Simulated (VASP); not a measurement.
Nb2SnSe, 4 atoms in the cell. Symmetry: I4/mmm, No. 139, tetragonal system. Conventional cell: a = 5.514 Å, b = 5.514 Å, c = 5.673 Å, α = 90.00°, β = 90.00°, γ = 90.00°. Within 3.6 Å of Nb (site symmetry mmm) lie 2 Sn at 2.76 Å and 2 Se at 2.76 Å and 2 Nb at 2.84 Å. Within 3.6 Å of Sn (site symmetry 4/mmm) lie 4 Nb at 2.76 Å and 2 Se at 2.84 Å. Se (site symmetry 4/mmm) has 4 Nb at 2.76 Å and 2 Sn at 2.84 Å within 3.6 Å. The cell was generated, and may not be a known phase.

| Item | Value |
| --- | --- |
| Program | VASP 6.6.1 |
| Task | single point |
| Functional | PBE |
| Potentials or basis | VASP PAW PBE potentials, release 64 (Nb_sv, Sn_d, Se) |
| Cutoff | 500 eV |
| k mesh | 4 × 4 × 4 |
| Occupations | gaussian, width 0.15 eV |
| Spin | no spin polarisation |
| Dipole correction | no |
| Further INCAR settings | ALGO = Normal; EDIFF = 1e-06; NBANDS = 31 |

Potentials or basis: VASP PAW PBE potentials, release 64 (Nb_sv, Sn_d, Se).

Launch:

```console
$ cat potpaw_PBE.64/Nb_sv/POTCAR potpaw_PBE.64/Sn_d/POTCAR potpaw_PBE.64/Se/POTCAR > POTCAR
$ mpirun -np 1 vasp_std > vasp.out
```

Hardware: 1 thread of Intel Xeon 8259CL, with other jobs on the host.

Q: Estimate the wall time of this run.

A: It took 72 s on 1 thread of Intel Xeon 8259CL (shared host), peak memory 0.22 GiB. Counts: scf iterations 13, k points 13.
